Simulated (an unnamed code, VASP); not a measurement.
## Two plane-wave programs on WS2

File INCAR:

```
SYSTEM = WS2
PREC = Accurate
ENCUT = 520
EDIFF = 1E-6
ISMEAR = 0
SIGMA = 0.02
LREAL = .FALSE.
LASPH = .TRUE.
NELM = 100
ALGO = Normal
ISIF = 2
LWAVE = .FALSE.
LCHARG = .TRUE.
GGA = PS
LELF = .TRUE.
LVHAR = .TRUE.
NBANDS = 20
```

File KPOINTS:

```
Automatic mesh
0
G
  12 12 2
  0 0 0
```

Contents of POSCAR:

```
WS2
1.0
    3.1457762274      0.0000000000      0.0000000000
   -1.5728881137      2.7243221276      0.0000000000
    0.0000000000      0.0000000000     17.2077223777
W S
1 2
Direct
    0.3333333333      0.6666666667      0.0000000000
    0.6666666667      0.3333333333      0.9089535471
    0.6666666667      0.3333333333      0.0910464529
```

Input for the unnamed code:

```yaml
crystal:
  lattice:
    - [3.1457762274, 0.0, 0.0]
    - [-1.5728881137, 2.7243221276, 0.0]
    - [0.0, 0.0, 17.2077223777]
  atoms:
    - { symbol: W, position: [0.3333333333, 0.6666666667, 0.0] }
    - { symbol: S, position: [0.6666666667, 0.3333333333, 0.9089535471] }
    - { symbol: S, position: [0.6666666667, 0.3333333333, 0.0910464529] }
basis:
  ecutwfc: 420
kpoints:
  mp_grid: { grid: [12, 12, 2] }
  band_path: { path: [VBM, CBM], npoints: 2 }
hamiltonian:
  xc: pbesol
scf:
  occupations: { method: gaussian, width: 0.02 }
output:
  forces: true
  stress: true
  eigenvalues: true
checkpoint:
  read: start.run
  write: ck
  compress: false
  write_wavefunctions: false
  write_every: 100000
```

Alike in both runs: task single point; functional PBEsol; k mesh 12 × 12 × 2; occupations gaussian, width 0.02 eV; no spin polarisation.

|  | VASP | unnamed code |
| --- | --- | --- |
| version | VASP 6.6.1 | unnamed code |
| potentials or method | VASP PAW PBE potentials, release 64 (W_sv, S) | scalar-relativistic, plane waves, PAW |
| plane-wave cutoff (eV) | 520 | 420 |
| valence electrons in the cell | 26 | 26 |

```csv
,VASP,unnamed code,unnamed code less VASP
gap on the k mesh at the Fermi level (eV),1.94,1.94,-0.005
least direct gap on the mesh (eV),1.94,1.94,-0.005
rms of the force components (eV/Å),0.012,0.001,-0.0107
```

VASP's potentials were made for PBE, not for PBEsol. Atom by atom the forces differ by 0.011 eV/Å (rms over components).

Neither program's run includes spin-orbit coupling.

How long it took:

- unnamed code: 10 s of wall time on 1 thread of an Intel Xeon Platinum 8259CL (Skylake/Cascade Lake), started by `dft run input.yaml --threads 1 --pin off --max-ram 2560MiB --backend cpu --events-out ev --progress --plain --runs-dir out`.

Each time is that of a single run on a shared host, so it is rough. A run may also have computed things that aren't shown. The unnamed code was a development build. These times show the scale of the cost.
